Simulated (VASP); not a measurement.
Input of a VASP 6.6.1 run:

Contents of INCAR:

```
SYSTEM = Al6W
  PREC = Accurate
  ENCUT = 500
  EDIFF = 1E-7
  ISMEAR = 0
  SIGMA = 0.1
  LREAL = .FALSE.
  LASPH = .TRUE.
  NELM = 120
  ALGO = Normal
  ISIF = 4
  LWAVE = .FALSE.
  LCHARG = .FALSE.
  GGA = PE
  IBRION = 2
  NSW = 50
  EDIFFG = -0.01
  GGA_COMPAT = .FALSE.
  NELMIN = 4
```

Contents of KPOINTS:

```
Automatic mesh
0
G
  6 6 8
  0 0 0
```

Contents of POSCAR:

```
Al6W
1.0
    5.5653733005      0.0000000000      0.0000000000
    0.0000000000      5.5653733005      0.0000000000
    0.0000000000      0.0000000000      3.7172142478
Al W
6 1
Direct
    0.7576743037      0.7576743037      0.0000000000
    0.2423256963      0.2423256963      0.0000000000
    0.2423256963      0.7576743037      0.0000000000
    0.7576743037      0.2423256963      0.0000000000
    0.5000000000      0.0000000000      0.5000000000
    0.0000000000      0.5000000000      0.5000000000
    0.5000000000      0.5000000000      0.5000000000
```

Potentials or basis: VASP PAW PBE potentials, release 64 (Al, W_sv).

Command:

```console
$ cat potpaw_PBE.64/Al/POTCAR potpaw_PBE.64/W_sv/POTCAR > POTCAR
$ mpirun -np 1 vasp_std > vasp.out
```

What does it give for the band gap on the k mesh?

Zero (bands 16 and 17 overlap by 1.86 eV).

Step by step:
```csv
step,energy change (eV),largest force (eV/Å),pressure (GPa),volume (Å³)
1,0.0000,0.0852,3.63,115.13
2,-0.0013,0.0342,3.56,115.13
3,-0.0017,0.0163,3.49,115.13
4,-0.0017,0.0136,3.49,115.13
5,-0.0018,0.0067,3.48,115.13
```

Caveat: spin-orbit coupling is left out, which moves the levels of the heavy elements.

The PBE cell relaxation behind this (7 atoms in its input) took 7.9 min of wall time on one MPI rank of Intel Xeon 8259CL. The host was shared with other jobs.
